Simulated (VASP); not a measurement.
A run of VASP 6.6.1 is set up as follows.

INCAR

```
PREC = Accurate ; ENCUT = 500
EDIFF = 1E-6 ; ISMEAR = 0
SIGMA = 0.1 ; LREAL = F
LASPH = T ; NELM = 200
ALGO = Normal ; ISIF = 2
LWAVE = F ; LCHARG = T
ISPIN = 2 ; MAGMOM = 0 1
LORBIT = 11 ; LMAXMIX = 4
GGA = PE ; LELF = T
LVHAR = T ; NBANDS = 25
GGA_COMPAT = F
```

The input KPOINTS:

```
Automatic mesh
0
Gamma
  6 6 6
```

Contents of POSCAR:

```
GeMo
1.0
    0.0000000000      2.5695230630      2.5695230630
    2.5695230630      0.0000000000      2.5695230630
    2.5695230630      2.5695230630      0.0000000000
Ge Mo
1 1
Direct
    0.0000000000      0.0000000000      0.0000000000
    0.5000000000      0.5000000000      0.5000000000
```

Potentials or basis: VASP PAW PBE potentials, release 64 (Ge_d, Mo_sv).

Run with:

```console
$ cat potpaw_PBE.64/Ge_d/POTCAR potpaw_PBE.64/Mo_sv/POTCAR > POTCAR
$ mpirun -np 1 vasp_std > vasp.out
```

(1) What does it give for the net moment?

(2) What does it give for the band gap on the k mesh?

(3) What does it give for the pressure?

Answers

(1) 0.00 μB per cell.

(2) zero (filled and empty bands overlap).

(3) 0.3 GPa.

The PBE single point behind this (2 atoms in its input) took 43 s (wall time) on one MPI rank of Intel Xeon 8481C. The host was shared, so the time is rough.
